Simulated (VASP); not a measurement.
# Mg2O: single point with PBE

Crystal: Mg2O.

```
CELL_PARAMETERS angstrom
3.56986 0.00000 0.00000
0.00000 3.56986 0.00000
0.00000 0.00000 6.87395
ATOMIC_POSITIONS crystal
Mg 0.50000 0.50000 0.00000
Mg 0.00000 0.00000 0.00000
Mg 0.50000 0.00000 0.36616
Mg 0.00000 0.50000 0.63384
O 0.50000 0.00000 0.65240
O 0.00000 0.50000 0.34760
```

The cell was generated, and may not be a known phase.

```json
{"Program": "VASP 6.6.1", "Task": "single point", "Functional": "PBE", "Potentials or basis": "VASP PAW PBE potentials, release 64 (Mg, O)", "Cutoff": "600 eV", "k mesh": "4 × 4 × 3", "Occupations": "gaussian, width 0.2 eV", "Spin": "no spin polarisation", "Dipole correction": "no", "Further INCAR settings": "ALGO = Normal; EDIFF = 1e-06; NBANDS = 19"}
```

```json
{
  "Pressure": "-0.3 GPa",
  "Largest force": "0.039 eV/Å",
  "Band gap on the k mesh": "0.77 eV (least direct gap 1.00 eV)"
}
```

Forces on the atoms (eV/Å):
```
Mg   0.000  0.000  0.000
Mg   0.000  0.000  0.000
Mg   0.000  0.000 -0.039
Mg   0.000  0.000  0.039
O    0.000  0.000  0.012
O    0.000  0.000 -0.012
```

Stress tensor (GPa, compression positive):
```
-0.60  0.00  0.00
 0.00 -0.60  0.00
 0.00  0.00  0.40
```

Levels at points of the mesh, in eV from the valence-band top:
```
           k point  band 7  band 8  band 9  band 10  band 11  band 12  band 13  band 14
(0.00, 0.00, 0.00)   -3.12   -2.35   -2.35     0.00     1.43     4.38     4.38     4.82
(0.50, 0.00, 0.00)   -2.60   -2.60   -1.43    -1.43     1.96     1.96     4.81     4.81
(0.50, 0.50, 0.00)   -3.32   -3.32   -1.21    -1.21     0.77     0.77     4.30     4.30
```

Wall time 18 s on 1 thread of Intel Xeon 8481C, on a shared host, peak memory 0.22 GiB.

Caveat: the k points lie up to 0.44 Å⁻¹ apart. A k mesh can miss the band edges.
